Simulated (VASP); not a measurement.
# Ni (Fm-3m) in VASP: single point with PBE

Aim: the single point of Ni with PBE.

All numbers are computed with VASP 6.6.1; they aren't measurements. Logs are shortened: lines on timing, memory, paths and dates and some standing lists are left out, and cuts for length are marked.

## Step 1: The cell of the first run

Symmetry: Fm-3m, No. 225, cubic system. Conventional cell: a = 3.444 Å, b = 3.444 Å, c = 3.444 Å, α = 90.00°, β = 90.00°, γ = 90.00°. Within 3.2 Å of Ni (site symmetry m-3m) lie 12 Ni at 2.44 Å.

## Step 2: Single point, PBE

INCAR

```
SYSTEM = Ni
  PREC = Accurate
  ENCUT = 600
  EDIFF = 1E-6
  ISMEAR = -1
  SIGMA = 0.1
  LREAL = .False.
  LASPH = .True.
  NELM = 120
  ALGO = Normal
  ISIF = 2
  LWAVE = .False.
  LCHARG = .False.
  GGA = PE
  NBANDS = 11
  GGA_COMPAT = .False.
```

KPOINTS

```
Automatic mesh
0
Gamma
  17 17 17
  0 0 0
```

POSCAR

```
Ni
1.0
    0.0000000000      1.7218910000      1.7218910000
    1.7218910000      0.0000000000      1.7218910000
    1.7218910000      1.7218910000      0.0000000000
Ni
1
Direct
    0.0000000000      0.0000000000      0.0000000000
```

Potentials or basis: VASP PAW PBE potentials, release 64 (Ni).

The run is started by

```
cat potpaw_PBE.64/Ni/POTCAR > POTCAR
mpirun -np 1 vasp_std > vasp.out
```

OUTCAR:

```text
SYSTEM = Ni
   PREC = Accurate
   ENCUT = 600
   EDIFF = 1E-6
   ISMEAR = -1
   LREAL = .False.
   LASPH = .True.
   NELM = 120
   ISIF = 2
   GGA = PE

 ion  position               nearest neighbor table
   1  0.000  0.000  0.000-

  LATTYP: Found a face centered cubic cell.
 ALAT       =     3.4437820000

  Lattice vectors:

 A1 = (   0.0000000000,   1.7218910000,   1.7218910000)
 A2 = (   1.7218910000,   0.0000000000,   1.7218910000)
 A3 = (   1.7218910000,   1.7218910000,   0.0000000000)

Analysis of symmetry for initial positions (statically):
=====================================================================
 Subroutine PRICEL returns:
 Original cell was already a primitive cell.

 Routine SETGRP: Setting up the symmetry group for a
 face centered cubic supercell.

 Subroutine GETGRP returns: Found 48 space group operations
[... 9 lines left out ...]

 Routine SETGRP: Setting up the symmetry group for a
 face centered cubic supercell.

 Subroutine GETGRP returns: Found 48 space group operations
 (whereof 48 operations were pure point group operations)
 out of a pool of 48 trial point group operations.

The dynamic configuration has the point symmetry O_h .

 Subroutine INISYM returns: Found 48 space group operations
 (whereof 48 operations are pure point group operations),
 and found     1 'primitive' translations

----------------------------------------------------------------------------------------

                                     Primitive cell

  volume of cell :      10.2105

  direct lattice vectors                    reciprocal lattice vectors
     0.000000000  1.721891000  1.721891000    -0.290378427  0.290378427  0.290378427
     1.721891000  0.000000000  1.721891000     0.290378427 -0.290378427  0.290378427
     1.721891000  1.721891000  0.000000000     0.290378427  0.290378427 -0.290378427

  length of vectors
     2.435121605  2.435121605  2.435121605     0.502950189  0.502950189  0.502950189

  position of ions in fractional coordinates (direct lattice)
     0.000000000  0.000000000  0.000000000

  ion indices of the primitive-cell ions
   primitive index   ion index
                 1           1

----------------------------------------------------------------------------------------

 KPOINTS: Automatic mesh

Automatic generation of k-mesh.
 Grid dimensions read from file:
 generate k-points for:   17   17   17

 Generating k-lattice:

  Cartesian coordinates                     Fractional coordinates (reciprocal lattice)
    -0.017081084  0.017081084  0.017081084     0.058823529  0.000000000  0.000000000
     0.017081084 -0.017081084  0.017081084     0.000000000  0.058823529  0.000000000
     0.017081084  0.017081084 -0.017081084     0.000000000  0.000000000  0.058823529

  Length of vectors
     0.029585305  0.029585305  0.029585305

  Shift w.r.t. Gamma in fractional coordinates (k-lattice)
     0.000000000  0.000000000  0.000000000

 Subroutine IBZKPT returns following result:
 ===========================================

 Found    165 irreducible k-points:

 Following reciprocal coordinates:
            Coordinates               Weight
  0.000000  0.000000  0.000000      1.000000
  0.058824  0.000000  0.000000      8.000000
  0.117647  0.000000  0.000000      8.000000
  0.176471  0.000000  0.000000      8.000000
  0.235294  0.000000  0.000000      8.000000
  0.294118  0.000000  0.000000      8.000000
[... 16 lines left out ...]
 -0.176471  0.058824  0.000000     24.000000
 -0.117647  0.058824  0.000000     24.000000
 [... further k-points ...]
   k-points           NKPTS =    165   k-points in BZ     NKDIM =    165   number of bands    NBANDS=     11
   number of dos      NEDOS =    301   number of ions     NIONS =      1
   total plane-waves  NPLWV =   8000
   dimension x,y,z NGX =    20 NGY =   20 NGZ =   20
   dimension x,y,z NGXF=    40 NGYF=   40 NGZF=   40
   ions per type =               1
   NGX,Y,Z   is equivalent  to a cutoff of  13.65, 13.65, 13.65 a.u.
   NGXF,Y,Z  is equivalent  to a cutoff of  27.31, 27.31, 27.31 a.u.
 SYSTEM =  Ni
   PREC   = accura    normal or accurate (medium, high low for compatibility)
   ISTART =      0    job   : 0-new  1-cont  2-samecut
   ICHARG =      2    charge: 1-file 2-atom 10-const
   ISPIN  =      1    spin polarized calculation?
   LNONCOLLINEAR =      F non collinear calculations
   LSORBIT =      F    spin-orbit coupling
   LASPH  =      T    aspherical Exc in radial PAW
   ENCUT  =  600.0 eV  44.10 Ry    6.64 a.u.   4.86  4.86  4.86*2*pi/ulx,y,z
   NELM   =    120;   NELMIN=  2; NELMDL= -5     # of ELM steps
   EDIFF  = 0.1E-05   stopping-criterion for ELM
   LREAL  =      F    real-space projection
   EDIFFG = 0.1E-04   stopping-criterion for IOM
   NSW    =      0    number of steps for IOM
   IBRION =     -1    ionic relax: 0-MD 1-quasi-New 2-CG
   NFREE  =      0    steps in history (QN), initial steepest desc. (CG)
   ISIF   =      2    stress and relaxation
   ISYM   =      2    0-nonsym 1-usesym 2-fastsym
   POTIM  = 0.5000    time-step for ionic-motion
   TEBEG  =    0.0;   TEEND  =   0.0 temperature during run
   PSTRESS=    0.0 pullay stress
   NELECT =      10.0000    total number of electrons
   NUPDOWN=      -1.0000    fix difference up-down
   EMIN   =  10.00;   EMAX   =-10.00  energy-range for DOS
   EFERMI =   0.00;   METHOD = LEGACY
   ISMEAR =    -1;   SIGMA  =   0.10  broadening in eV -4-tet -1-fermi 0-gaus
   EFERMI_NEDOS =   21; number of points for ismear=-14 and -15
   IALGO  =     38    algorithm
   IMIX   =      4    mixing-type and parameters
     AMIX     =   0.40;   BMIX     =  1.00
     AMIX_MAG =   1.60;   BMIX_MAG =  1.00
  volume/ion in A,a.u.               =      10.21        68.90
  Fermi-wavevector in a.u.,A,eV,Ry     =   1.625770  3.072260 35.961953  2.643129
  Thomas-Fermi vector in A             =   2.718839
   LORBIT       =      0    0 simple, 1 ext, 2 COOP (PROOUT), +10 PAW based schemes
   GGA     = PE    functional components
   LHFCALC =     F    Hartree Fock is set to
   AEXX    =    0.0000 exact exchange contribution
   IVDW    =     0    specifies the selected vdW correction
   LEPSILON=     F    determine dielectric tensor
   LRPA    =     F    only Hartree local field effects (RPA)
 non-spin polarized calculation
  energy-cutoff  :      600.00
  volume of cell :       10.21
 maximum number of plane-waves:       350
   NGX =  9   NGY =  9   NGZ =  9

 number of electron      10.0000000 magnetization

 number of electron       9.9999992 magnetization

 Free energy of the ion-electron system (eV)
  ---------------------------------------------------
  ext. energy  EPLUGINS =         0.00000000
  ---------------------------------------------------
  free energy    TOTEN  =        -5.43934658 eV

  energy without entropy =       -5.35637621  energy(sigma->0) =       -5.39786140

 E-fermi :  10.1453     XC(G=0): -13.6337

 val. band max:       10.1290555236   @ k =  -0.4706   0.2941   0.0588
 cond. band min:      10.1494821756   @ k =   0.4706   0.1765   0.0000
 fundamental gap:      0.0204266520
 Fermi energy:        10.1453388061

 k-point     1 :       0.0000    0.0000    0.0000
  band No.  band energies     occupation
      1       0.8291      2.00000
      2       8.0952      2.00000
      3       8.0952      2.00000
      4       8.0952      2.00000
      5       9.2997      1.99958
      6       9.2997      1.99958
      7      34.4919      0.00000
      8      38.9178      0.00000
      9      38.9178      0.00000
     10      38.9178      0.00000
     11      42.1626      0.00000

 k-point     2 :       0.0588    0.0000    0.0000
  band No.  band energies     occupation
      1       0.9712      2.00000
      2       8.0537      2.00000
      3       8.1290      2.00000
      4       8.1290      2.00000
      5       9.2847      1.99963
      6       9.2847      1.99963
      7      34.1318      0.00000
      8      37.1770      0.00000
      9      38.6271      0.00000
     10      38.6271      0.00000
     11      42.5999      0.00000

 k-point     3 :       0.1176    0.0000    0.0000
  band No.  band energies     occupation
      1       1.3906      2.00000
      2       7.9422      2.00000
      3       8.2152      2.00000
      4       8.2152      2.00000
      5       9.2551      1.99973
      6       9.2551      1.99973
      7      32.2409      0.00000
      8      35.7979      0.00000
      9      38.0480      0.00000
     10      38.0480      0.00000
     11      43.0888      0.00000

 k-point     4 :       0.1765    0.0000    0.0000
  band No.  band energies     occupation
      1       2.0627      2.00000
      2       7.7989      2.00000
      3       8.3031      2.00000
      4       8.3031      2.00000
      5       9.2596      1.99972
      6       9.2596      1.99972
      7      29.2763      0.00000
      8      35.3128      0.00000
      9      37.4751      0.00000
     10      37.4751      0.00000
     11      43.0735      0.00000

 k-point     5 :       0.2353    0.0000    0.0000
  band No.  band energies     occupation
      1       2.9332      2.00000
      2       7.6911      2.00000
      3       8.3240      2.00000
      4       8.3240      2.00000
      5       9.3614      1.99921
      6       9.3614      1.99921
      7      26.2196      0.00000
      8      34.8170      0.00000
      9      36.9990      0.00000
     10      36.9990      0.00000
     11      42.8630      0.00000
[... 211 lines left out ...]
 k-point    21 :      -0.2941    0.0588    0.0000
  band No.  band energies     occupation
      1       4.2890      2.00000
      2       7.7269      2.00000
      3       8.2039      2.00000
      4       8.2829      2.00000
      5       9.4840      1.99732
      6       9.8969      1.84606
      7      22.4600      0.00000
      8      32.5282      0.00000
      9      35.7707      0.00000
     10      38.5164      0.00000
     11      39.6566      0.00000

 k-point    22 :      -0.2353    0.0588    0.0000
  band No.  band energies     occupation
      1       3.3608      2.00000
      2       7.6208      2.00000
      3       8.2957      2.00000
      4       8.3665      2.00000
      5       9.2465      1.99975
      6       9.6350      1.98792
      7      25.3165      0.00000
      8      32.8782      0.00000
      9      36.5085      0.00000
     10      39.0441      0.00000
     11      40.9186      0.00000

 k-point    23 :      -0.1765    0.0588    0.0000
  band No.  band energies     occupation
      1       2.4515      2.00000
      2       7.7030      2.00000
      3       8.3297      2.00000
      4       8.3713      2.00000
      5       9.1209      1.99993
      6       9.4436      1.99821
      7      28.3421      0.00000
      8      33.3580      0.00000
      9      37.1563      0.00000
     10      39.3420      0.00000
     11      41.3942      0.00000

 k-point    24 :      -0.1176    0.0588    0.0000
  band No.  band energies     occupation
      1       1.7099      2.00000
      2       7.8467      2.00000
      3       8.2802      2.00000
      4       8.2835      2.00000
      5       9.1371      1.99992
      6       9.3477      1.99931
      7      31.3610      0.00000
      8      34.0313      0.00000
      9      37.4572      0.00000
     10      39.5895      0.00000
     11      41.6595      0.00000

 [... further k-points ...]
[... 5 lines left out ...]
  --------------------------------------------------------------------------------------
  -------------------------------------------------------------------------------------
  Total        0.8894565      0.8894565      0.8894565      0.0000000      0.0000000     -0.0000000
  in kB      139.5687951    139.5687951    139.5687951      0.0000000      0.0000000     -0.0000000
  external PRESSURE =     139.5687951 kB  Pullay stress =       0.0000000 kB

 VOLUME and BASIS-vectors are now :
 -----------------------------------------------------------------------------
  energy-cutoff  :      600.00
  volume of cell :       10.21
      direct lattice vectors                 reciprocal lattice vectors
     0.000000000  1.721891000  1.721891000    -0.290378427  0.290378427  0.290378427
     1.721891000  0.000000000  1.721891000     0.290378427 -0.290378427  0.290378427
     1.721891000  1.721891000  0.000000000     0.290378427  0.290378427 -0.290378427

 POSITION                                       TOTAL-FORCE (eV/Angst)
 -----------------------------------------------------------------------------------
      0.00000      0.00000      0.00000         0.000000      0.000000      0.000000
 -----------------------------------------------------------------------------------
    total drift:                               -0.000000     -0.000000     -0.000000

  FREE ENERGIE OF THE ION-ELECTRON SYSTEM (eV)
  ---------------------------------------------------
  free  energy   TOTEN  =        -5.4393465842 eV

  energy  without entropy=       -5.3563762079  energy(sigma->0) =       -5.39786140
```

Run time: 40 s. Hardware: 1 thread of AMD EPYC 7R43 (Zen 3), shared host; peak memory 0.1 GiB.

What came out:

```
Free energy            : -5.4393 eV
Pressure               : 14.0 GPa
Band gap on the k mesh : zero (band 5 reaches 10.30 eV, above the bottom of band 6 at 9.26 eV)
```

Levels at points of the mesh, in eV from the Fermi level:
```tsv
k point	band 3	band 4	band 5	band 6	band 7	band 8
(0.00, 0.00, 0.00)	-2.05	-2.05	-0.85	-0.85	24.35	28.77
```

Caveat: the run has no spin polarisation. Spin polarisation is off, so any magnetic state and its effect on volume and gap are missing.
